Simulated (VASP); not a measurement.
HgPt: electric field gradients with LDA

Crystal: HgPt.

```
CELL_PARAMETERS angstrom
2.97100 0.00000 0.00000
0.00000 2.97100 0.00000
0.00000 0.00000 3.82500
ATOMIC_POSITIONS crystal
Hg 0.02500 0.02500 0.02500
Pt 0.47500 0.47500 0.47500
```

This cell differs from its parent crystal: shortest bond scaled by 1.1.

| Quantity | Value |
| --- | --- |
| Program | VASP 6.6.1 |
| Task | electric field gradients |
| Functional | LDA |
| Potentials or basis | VASP PAW LDA potentials, release 64 (Hg, Pt) |
| Cutoff | 520 eV |
| k mesh | 10 × 10 × 8 |
| Occupations | fermi-dirac, width 0.05 eV |
| Spin | no spin polarisation |
| Dipole correction | no |
| Further INCAR settings | ALGO = Normal; EDIFF = 1e-08; NBANDS = 18 |

The pressure is 7.3 GPa, the largest force is 2.459 eV/Å and the band gap on the k mesh is zero (bands 11 and 12 overlap by 3.73 eV). The largest electric field gradient by atom is Hg -99.2; Pt +98.9 V/Å².

Forces in eV/Å, atoms in the order of the input:
```
Hg  -0.881 -0.881 -2.120
Pt   0.881  0.881  2.120
```

Stress tensor (GPa, compression positive):
```
6.44 2.10 4.60
2.10 6.44 4.60
4.60 4.60 9.02
```

Levels at points of the mesh, in eV from the Fermi level:
```csv
k point,band 9,band 10,band 11,band 12,band 13,band 14
"(0.00, 0.00, 0.00)",-1.37,-1.26,-0.98,1.77,6.58,8.53
"(0.50, 0.00, 0.00)",-3.45,-2.36,-1.65,0.73,8.02,9.19
"(0.50, 0.50, 0.00)",-1.62,-0.19,-0.11,0.07,4.02,5.21
"(0.00, 0.00, 0.50)",-2.32,-2.22,-2.18,-1.09,12.57,12.68
"(0.50, 0.00, 0.50)",-1.67,-1.40,-1.26,-0.88,2.59,3.08
"(0.50, 0.50, 0.50)",-1.66,-0.12,1.69,4.67,5.23,5.36
```

Electric field gradients, principal values (V/Å²):
| atom | least | middle | greatest (by size) |
| --- | --- | --- | --- |
| 1 Hg | 48.485 | 50.721 | -99.206 |
| 2 Pt | -40.486 | -58.386 | 98.872 |

Wall time 3 min on 1 thread of Oxide Virtual Turin-like Processor, on a shared host, peak memory 0.22 GiB.

Caveat: the cell differs from its parent crystal (shortest bond scaled by 1.1); the cell stands under pressure; without QUAD_EFG the Cq values of the log hold for a quadrupole moment of 1 mb, not for the nuclei; spin-orbit coupling is left out, which moves the levels of the heavy elements; forces of over 1 eV/Å act on the atoms, so gaps and moduli don't describe the material at rest.
